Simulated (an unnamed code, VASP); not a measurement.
**Two plane-wave programs on W**

The input INCAR:

```
SYSTEM = W
PREC = Accurate
ENCUT = 520
EDIFF = 1E-6
ISMEAR = 1
SIGMA = 0.1
LREAL = .False.
LASPH = .True.
NELM = 150
ALGO = Normal
ISIF = 2
LWAVE = .False.
LCHARG = .False.
MAGMOM = 0 0 0
LORBIT = 11
LSORBIT = .True.
GGA_COMPAT = .False.
LORBMOM = .True.
LMAXMIX = 4
GGA = PS
NBANDS = 25
```

The input KPOINTS:

```
Automatic mesh
0
Gamma
  24 24 24
  0 0 0
```

File POSCAR:

```
W
1.0
   -1.5772252710      1.5772252710      1.5772252710
    1.5772252710     -1.5772252710      1.5772252710
    1.5772252710      1.5772252710     -1.5772252710
W
1
Direct
    0.0000000000      0.0000000000      0.0000000000
```

Input for the unnamed code:

```yaml
crystal:
  lattice:
    - [-1.577225271, 1.577225271, 1.577225271]
    - [1.577225271, -1.577225271, 1.577225271]
    - [1.577225271, 1.577225271, -1.577225271]
  atoms:
    - { symbol: W, position: [0.0, 0.0, 0.0] }
kpoints:
  mp_grid: { grid: [24, 24, 24] }
scf:
  occupations: { method: cold, width: 0.1 }
hamiltonian:
  xc: pbesol
  pseudopotentials: { kind: paw_fr, paw: { folder: soft_1 } }
output:
  forces: true
  stress: true
  populations: false
magnetization:
  noncollinear: true
  spin_orbit: true
```

Alike in both runs: task single point; functional PBEsol; k mesh 24 × 24 × 24; non-collinear spin, spin-orbit coupling.

|  | VASP | unnamed code |
| --- | --- | --- |
| version | VASP 6.6.1 | unnamed code |
| potentials or method | VASP PAW PBE potentials, release 64 (W_sv) | plane-wave PAW |
| plane-wave cutoff (eV) | 520 | 420 |
| occupations | methfessel-paxton of order 1, width 0.1 eV | cold, width 0.1 eV |
| valence electrons in the cell | 14 | 14 |

```tsv
	VASP	unnamed code	unnamed code less VASP
pressure (GPa)	1.5	0.5	-0.96
```

VASP's potentials were made for PBE, not for PBEsol, and the unnamed code warns of the same on its side.

Cost of the runs:

- unnamed code: 7 s of wall time on 2 threads of an Intel Xeon at 2.3 GHz, started by `dft run input.yaml --threads 2 --pin off --max-ram 4096MiB --backend cpu --events-out ev --progress --plain --runs-dir out`.

Each time is that of a single run on a shared host, so it is rough. A time includes anything else that the run computed. The unnamed code was a development build. These times show the scale of the cost.
